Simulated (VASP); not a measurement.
# InAs (F-43m) in VASP: single point with LDA

Aim: the single point of InAs with LDA.

Everything below comes from runs of VASP 6.6.1. Logs are shortened: lines on timing, memory, paths and dates and some standing lists are left out, and cuts for length are marked.

## Step 1: The cell of the first run

It takes space group F-43m (No. 216, cubic). The conventional cell has a = 6.026 Å, b = 6.026 Å, c = 6.026 Å, α = 90.00°, β = 90.00°, γ = 90.00°. In (site symmetry -43m) has 4 As at 2.61 Å within 3.4 Å. Within 3.4 Å of As (site symmetry -43m) lie 4 In at 2.61 Å.

## Step 2: Single point, LDA

Input file INCAR:

```
ALGO = Normal
EDIFF = 1E-6
ENCUT = 500
GGA = CA
GGA_COMPAT = False
ISIF = 2
ISMEAR = 0
LASPH = True
LCHARG = True
LELF = True
LREAL = False
LVHAR = True
LWAVE = False
NBANDS = 16
NELM = 120
PREC = Accurate
SIGMA = 0.1
```

Input file KPOINTS:

```
k-points
0
Gamma
  12 12 12
```

Input file POSCAR:

```
InAs
1.0
    0.0000000000      3.0129536360      3.0129536360
    3.0129536360      0.0000000000      3.0129536360
    3.0129536360      3.0129536360      0.0000000000
In As
1 1
Direct
    0.0000000000      0.0000000000      0.0000000000
    0.2500000000      0.2500000000      0.2500000000
```

Potentials or basis: VASP PAW LDA potentials, release 64 (In_d, As).

On the command line:

```console
cat potpaw_LDA.64/In_d/POTCAR potpaw_LDA.64/As/POTCAR > POTCAR
mpirun -np 1 vasp_std > vasp.out
```

OUTCAR:

```text
EDIFF = 1E-6
   ENCUT = 500
   GGA = CA
   ISIF = 2
   ISMEAR = 0
   LASPH = True
   LREAL = False
   NELM = 120
   PREC = Accurate

 ion  position               nearest neighbor table
   1  0.000  0.000  0.000-   2 2.61   2 2.61   2 2.61   2 2.61
   2  0.250  0.250  0.250-   1 2.61   1 2.61   1 2.61   1 2.61

  LATTYP: Found a face centered cubic cell.
 ALAT       =     6.0259072720

  Lattice vectors:

 A1 = (   0.0000000000,   3.0129536360,   3.0129536360)
 A2 = (   3.0129536360,   0.0000000000,   3.0129536360)
 A3 = (   3.0129536360,   3.0129536360,   0.0000000000)

Analysis of symmetry for initial positions (statically):
=====================================================================
 Subroutine PRICEL returns:
 Original cell was already a primitive cell.

 Routine SETGRP: Setting up the symmetry group for a
 face centered cubic supercell.

 Subroutine GETGRP returns: Found 24 space group operations
 (whereof 24 operations were pure point group operations)
 out of a pool of 48 trial point group operations.

The static configuration has the point symmetry T_d .

Analysis of symmetry for dynamics (positions and initial velocities):
=====================================================================
 Subroutine PRICEL returns:
 Original cell was already a primitive cell.

 Routine SETGRP: Setting up the symmetry group for a
 face centered cubic supercell.

 Subroutine GETGRP returns: Found 24 space group operations
 (whereof 24 operations were pure point group operations)
 out of a pool of 48 trial point group operations.

The dynamic configuration has the point symmetry T_d .

 Subroutine INISYM returns: Found 24 space group operations
 (whereof 24 operations are pure point group operations),
 and found     1 'primitive' translations

----------------------------------------------------------------------------------------

                                     Primitive cell

  volume of cell :      54.7025

  direct lattice vectors                    reciprocal lattice vectors
     0.000000000  3.012953636  3.012953636    -0.165950114  0.165950114  0.165950114
     3.012953636  0.000000000  3.012953636     0.165950114 -0.165950114  0.165950114
     3.012953636  3.012953636  0.000000000     0.165950114  0.165950114 -0.165950114

  length of vectors
     4.260959895  4.260959895  4.260959895     0.287434029  0.287434029  0.287434029

  position of ions in fractional coordinates (direct lattice)
     0.000000000  0.000000000  0.000000000
     0.250000000  0.250000000  0.250000000

  ion indices of the primitive-cell ions
   primitive index   ion index
                 1           1
                 2           2

----------------------------------------------------------------------------------------

 KPOINTS: k-points

Automatic generation of k-mesh.
 Grid dimensions read from file:
 generate k-points for:   12   12   12

 Generating k-lattice:

  Cartesian coordinates                     Fractional coordinates (reciprocal lattice)
    -0.013829176  0.013829176  0.013829176     0.083333333  0.000000000  0.000000000
     0.013829176 -0.013829176  0.013829176     0.000000000  0.083333333  0.000000000
     0.013829176  0.013829176 -0.013829176     0.000000000  0.000000000  0.083333333

  Length of vectors
     0.023952836  0.023952836  0.023952836

  Shift w.r.t. Gamma in fractional coordinates (k-lattice)
     0.000000000  0.000000000  0.000000000

 Subroutine IBZKPT returns following result:
 ===========================================

 Found     72 irreducible k-points:

 Following reciprocal coordinates:
            Coordinates               Weight
  0.000000  0.000000  0.000000      1.000000
  0.083333  0.000000  0.000000      8.000000
  0.166667  0.000000  0.000000      8.000000
  0.250000  0.000000  0.000000      8.000000
  0.333333  0.000000  0.000000      8.000000
  0.416667  0.000000  0.000000      8.000000
[... 16 lines left out ...]
  0.500000  0.166667  0.000000     24.000000
 -0.416667  0.166667  0.000000     24.000000
 [... further k-points ...]
   k-points           NKPTS =     72   k-points in BZ     NKDIM =     72   number of bands    NBANDS=     16
   number of dos      NEDOS =    301   number of ions     NIONS =      2
   total plane-waves  NPLWV =  32768
   dimension x,y,z NGX =    32 NGY =   32 NGZ =   32
   dimension x,y,z NGXF=    64 NGYF=   64 NGZF=   64
   ions per type =               1   1
   NGX,Y,Z   is equivalent  to a cutoff of  12.49, 12.49, 12.49 a.u.
   NGXF,Y,Z  is equivalent  to a cutoff of  24.97, 24.97, 24.97 a.u.
 SYSTEM =  unknown system
   PREC   = accura    normal or accurate (medium, high low for compatibility)
   ISTART =      0    job   : 0-new  1-cont  2-samecut
   ICHARG =      2    charge: 1-file 2-atom 10-const
   ISPIN  =      1    spin polarized calculation?
   LNONCOLLINEAR =      F non collinear calculations
   LSORBIT =      F    spin-orbit coupling
   LASPH  =      T    aspherical Exc in radial PAW
   ENCUT  =  500.0 eV  36.75 Ry    6.06 a.u.   7.77  7.77  7.77*2*pi/ulx,y,z
   NELM   =    120;   NELMIN=  2; NELMDL= -5     # of ELM steps
   EDIFF  = 0.1E-05   stopping-criterion for ELM
   LREAL  =      F    real-space projection
   EDIFFG = 0.1E-04   stopping-criterion for IOM
   NSW    =      0    number of steps for IOM
   IBRION =     -1    ionic relax: 0-MD 1-quasi-New 2-CG
   NFREE  =      0    steps in history (QN), initial steepest desc. (CG)
   ISIF   =      2    stress and relaxation
   ISYM   =      2    0-nonsym 1-usesym 2-fastsym
   POTIM  = 0.5000    time-step for ionic-motion
   TEBEG  =    0.0;   TEEND  =   0.0 temperature during run
   PSTRESS=    0.0 pullay stress
   NELECT =      18.0000    total number of electrons
   NUPDOWN=      -1.0000    fix difference up-down
   EMIN   =  10.00;   EMAX   =-10.00  energy-range for DOS
   EFERMI =   0.00;   METHOD = LEGACY
   ISMEAR =     0;   SIGMA  =   0.10  broadening in eV -4-tet -1-fermi 0-gaus
   EFERMI_NEDOS =   21; number of points for ismear=-14 and -15
   IALGO  =     38    algorithm
   IMIX   =      4    mixing-type and parameters
     AMIX     =   0.40;   BMIX     =  1.00
     AMIX_MAG =   1.60;   BMIX_MAG =  1.00
  volume/ion in A,a.u.               =      27.35       184.58
  Fermi-wavevector in a.u.,A,eV,Ry     =   1.130221  2.135807 17.380063  1.277399
  Thomas-Fermi vector in A             =   2.266916
   LORBIT       =      0    0 simple, 1 ext, 2 COOP (PROOUT), +10 PAW based schemes
   GGA     = CA    functional components
   LHFCALC =     F    Hartree Fock is set to
   AEXX    =    0.0000 exact exchange contribution
   IVDW    =     0    specifies the selected vdW correction
   LEPSILON=     F    determine dielectric tensor
   LRPA    =     F    only Hartree local field effects (RPA)
 non-spin polarized calculation
 Gauss-broadening in eV      SIGMA  =   0.10
  energy-cutoff  :      500.00
  volume of cell :       54.70
 maximum number of plane-waves:      1411
   NGX = 15   NGY = 15   NGZ = 15

 number of electron      17.9999992 magnetization

 Free energy of the ion-electron system (eV)
  ---------------------------------------------------
  ext. energy  EPLUGINS =         0.00000000
  ---------------------------------------------------
  free energy    TOTEN  =        -9.02983925 eV

  energy without entropy =       -9.02969014  energy(sigma->0) =       -9.02976470

 E-fermi :   4.5028     XC(G=0):  -9.4573

 val. band max:        4.4452403356   @ k =   0.0000   0.0000   0.0000
 cond. band min:       5.1885794284   @ k =   0.0833   0.0000   0.0000
 fundamental gap:      0.7433390929
 Fermi energy:         4.5027952652

 k-point     1 :       0.0000    0.0000    0.0000
  band No.  band energies     occupation
      1      -9.9334      2.00000
      2      -9.9334      2.00000
      3      -9.9334      2.00000
      4      -9.8003      2.00000
      5      -9.8003      2.00000
      6      -7.5375      2.00000
[... 8 lines left out ...]
     15      14.1908      0.00000
     16      14.1908      0.00000

 k-point     2 :       0.0833    0.0000    0.0000
  band No.  band energies     occupation
      1      -9.9436      2.00000
      2      -9.9305      2.00000
      3      -9.9305      2.00000
      4      -9.8004      2.00000
      5      -9.8004      2.00000
      6      -7.4629      2.00000
[... 8 lines left out ...]
     15      13.5499      0.00000
     16      13.5499      0.00000

 k-point     3 :       0.1667    0.0000    0.0000
  band No.  band energies     occupation
      1      -9.9704      2.00000
      2      -9.9230      2.00000
      3      -9.9230      2.00000
      4      -9.8004      2.00000
      5      -9.8004      2.00000
      6      -7.2474      2.00000
[... 8 lines left out ...]
     15      13.0295      0.00000
     16      13.0295      0.00000

 k-point     4 :       0.2500    0.0000    0.0000
  band No.  band energies     occupation
      1     -10.0048      2.00000
      2      -9.9139      2.00000
      3      -9.9139      2.00000
      4      -9.7991      2.00000
      5      -9.7991      2.00000
      6      -6.9173      2.00000
[... 8 lines left out ...]
     15      12.9904      0.00000
     16      12.9904      0.00000
[... 324 lines left out ...]
 k-point    22 :       0.4167    0.1667    0.0000
  band No.  band energies     occupation
      1     -10.0650      2.00000
      2      -9.8942      2.00000
      3      -9.8876      2.00000
      4      -9.8105      2.00000
      5      -9.7882      2.00000
      6      -6.1966      2.00000
[... 8 lines left out ...]
     15      14.4828      0.00000
     16      15.2365      0.00000

 k-point    23 :       0.5000    0.1667    0.0000
  band No.  band energies     occupation
      1     -10.0765      2.00000
      2      -9.8931      2.00000
      3      -9.8857      2.00000
      4      -9.8052      2.00000
      5      -9.7896      2.00000
      6      -5.9146      2.00000
[... 8 lines left out ...]
     15      14.7782      0.00000
     16      15.3035      0.00000

 k-point    24 :      -0.4167    0.1667    0.0000
  band No.  band energies     occupation
      1     -10.0763      2.00000
      2      -9.8936      2.00000
      3      -9.8872      2.00000
      4      -9.7999      2.00000
      5      -9.7940      2.00000
      6      -5.8700      2.00000
[... 8 lines left out ...]
     15      14.1245      0.00000
     16      14.4990      0.00000

 [... further k-points ...]

------------------------ aborting loop because EDIFF is reached ----------------------------------------

  FORCE on cell =-STRESS in cart. coord.  units (eV):
  Direction    XX          YY          ZZ          XY          YZ          ZX
  --------------------------------------------------------------------------------------
  -------------------------------------------------------------------------------------
  Total        0.0505324      0.0505324      0.0505324      0.0000000      0.0000000      0.0000000
  in kB        1.4800390      1.4800390      1.4800390      0.0000000      0.0000000      0.0000000
  external PRESSURE =       1.4800390 kB  Pullay stress =       0.0000000 kB

 VOLUME and BASIS-vectors are now :
 -----------------------------------------------------------------------------
  energy-cutoff  :      500.00
  volume of cell :       54.70
      direct lattice vectors                 reciprocal lattice vectors
     0.000000000  3.012953636  3.012953636    -0.165950114  0.165950114  0.165950114
     3.012953636  0.000000000  3.012953636     0.165950114 -0.165950114  0.165950114
     3.012953636  3.012953636  0.000000000     0.165950114  0.165950114 -0.165950114

 POSITION                                       TOTAL-FORCE (eV/Angst)
 -----------------------------------------------------------------------------------
      0.00000      0.00000      0.00000         0.000000      0.000000      0.000000
      1.50648      1.50648      1.50648        -0.000000     -0.000000     -0.000000
 -----------------------------------------------------------------------------------
    total drift:                               -0.000000     -0.000000     -0.000000

  FREE ENERGIE OF THE ION-ELECTRON SYSTEM (eV)
  ---------------------------------------------------
  free  energy   TOTEN  =        -9.0298392533 eV

  energy  without entropy=       -9.0296901443  energy(sigma->0) =       -9.02976470
```

Run time: 38 s. Hardware: 1 thread of Intel Xeon (Emerald Rapids), shared host; peak memory 0.19 GiB.

Results:

- Free energy: -9.0298 eV
- Pressure: 0.1 GPa
- Band gap on the k mesh: zero (filled and empty bands touch)

Levels at points of the mesh, in eV from the Fermi level:
| k point | band 6 | band 7 | band 8 | band 9 | band 10 | band 11 | band 12 | band 13 |
| --- | --- | --- | --- | --- | --- | --- | --- | --- |
| (0.00, 0.00, 0.00) | -12.04 | -0.40 | -0.06 | -0.06 | -0.06 | 3.77 | 3.77 | 3.77 |
| (0.50, 0.00, 0.00) | -10.53 | -5.95 | -1.07 | -1.07 | 0.77 | 4.56 | 4.56 | 6.64 |
| (0.50, 0.50, 0.00) | -9.97 | -6.02 | -2.44 | -2.44 | 1.35 | 1.90 | 9.01 | 9.15 |

Caveat: semilocal functionals underestimate gaps, and a narrow one can read as zero; spin-orbit coupling is left out, which moves the levels of the heavy elements.

The gap in the log of VASP goes by the Fermi energy; the results here count the filled bands.